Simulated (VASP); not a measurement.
Runs of VASP 6.6.1 on KI. The structure is that of space group Fm-3m (No. 225), or close to it. The cells are those of the table. 

```tsv
task	cell	cutoff (eV)	gap on the mesh (eV)	pressure (GPa)
single point	a = 4.842 Å, angles 60.0°, 2 atoms	520	4.03	1.0
relaxation of cell and atoms	relaxed to 2 GPa from a = 4.953 Å, angles 60.0°, 2 atoms	600	4.15	2.0
relaxation of cell and atoms	relaxed to 4 GPa from a = 4.953 Å, angles 60.0°, 2 atoms	600	4.31	4.0
single point	a = 4.760 Å, angles 60.0°, 2 atoms	520	4.16	2.0
single point	a = 4.508 Å, angles 60.0°, 2 atoms	520	4.03	7.1
single point	a = 4.636 Å, angles 60.0°, 2 atoms	520	4.30	4.1
relaxation of cell and atoms	relaxed to 10 GPa from a = 4.953 Å, angles 60.0°, 2 atoms	600	3.81	10.0
relaxation of cell and atoms	relaxed to 15 GPa from a = 4.953 Å, angles 60.0°, 2 atoms	600	3.48	15.0
relaxation of cell and atoms	relaxed to 7 GPa from a = 4.953 Å, angles 60.0°, 2 atoms	600	4.05	7.0
relaxation of cell and atoms	relaxed to 1 GPa from a = 4.953 Å, angles 60.0°, 2 atoms	600	(b)	1.0
single point	a = 4.296 Å, angles 60.0°, 2 atoms	520	3.46	(a)
single point	a = 4.414 Å, angles 60.0°, 2 atoms	520	3.80	10.2
```

Alike in all rows: level PBEsol; potentials or basis VASP PAW PBE potentials, release 64 (K_sv, I); no spin polarisation; k mesh 6 × 6 × 6; smearing gaussian 0.01 eV.

Q: Estimate the missing entries.

A: (a) 15.2; (b) 4.02.

Caveats: the PAW data sets were made with another functional, which shifts forces and pressure a little; spin-orbit coupling is left out, which moves the levels of the heavy elements; the cell is relaxed towards a set pressure, so the run minimises the enthalpy, not the energy (at least some runs); the cell stands under pressure (at least some runs).

A k mesh can miss the band edges, and the runs leave out spin-orbit coupling on I.

Wall-clock times with 2 atoms in the input: PBEsol single point (6 runs), 12 to 21 s each; PBEsol cell relaxation (6 runs), 47 s to 2.5 min each. They ran on one MPI rank of AMD EPYC 7R13 (Zen 3). Launch command: `mpirun -np 1 vasp_std > vasp.out`. Each time covers all that its run computed. The hosts were shared with other jobs, which can slow a run.
